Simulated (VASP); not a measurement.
MoS, 4 atoms in the cell. The typed cell holds 4 atoms: a = 3.469 Å, b = 3.469 Å, c = 5.818 Å, α = 90.00°, β = 90.00°, γ = 60.00°. 

- Program: VASP 6.6.1
- Task: single point
- Functional: r2SCAN
- Potentials or basis: VASP PAW PBE potentials, release 64 (S, Mo_sv)
- Cutoff: 550 eV
- k mesh: 6 × 6 × 3
- Occupations: fermi-dirac, width 0.1 eV
- Spin: no spin polarisation
- Dipole correction: no
- Further INCAR settings: ALGO = Normal; EDIFF = 1e-06; NBANDS = 28

Potentials or basis: VASP PAW PBE potentials, release 64 (S, Mo_sv).

Run with:

```sh
$ cat potpaw_PBE.64/S/POTCAR potpaw_PBE.64/Mo_sv/POTCAR > POTCAR
$ cp INCAR.step1 INCAR
$ mpirun -np 1 vasp_std > vasp.out
$ cp INCAR.step2 INCAR
$ mpirun -np 1 vasp_std > vasp.out
```

Hardware: 1 thread of Intel Xeon 8481C, on a shared host.

**Question.** How long does it take, and how much memory?

**Answer.** Run time: 2.6 min on 1 thread of Intel Xeon 8481C, on a shared host, peak memory 0.21 GiB. Counts: k points 26.
